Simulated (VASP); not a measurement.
Si, 2 atoms in the cell. The structure is cubic, space group Fd-3m (No. 227). Conventional cell: a = 5.470 Å, b = 5.470 Å, c = 5.470 Å, α = 90.00°, β = 90.00°, γ = 90.00°. Si (site symmetry -43m) has 4 Si at 2.37 Å within 3.1 Å. 

* Program: VASP 6.6.1
* Task: single point
* Functional: PBE
* Potentials or basis: VASP PAW PBE potentials, release 64 (Si)
* Cutoff: 500 eV
* k mesh: 9 × 9 × 9
* Occupations: fermi-dirac, width 0.01 eV
* Spin: no spin polarisation
* Dipole correction: no
* Further INCAR settings: ALGO = Normal; EDIFF = 1e-06; NBANDS = 11

Potentials or basis: VASP PAW PBE potentials, release 64 (Si).

The run is started by

```bash
$ cat potpaw_PBE.64/Si/POTCAR > POTCAR
$ mpirun -np 1 vasp_std > vasp.out
```

Hardware: 1 thread of Intel Xeon 8481C, on a shared host.

How long does it take, and how much memory?

Run time: 15 s on 1 thread of Intel Xeon 8481C, with other jobs on the host, peak memory 0.15 GiB. Counts: scf iterations 11, k points 35.
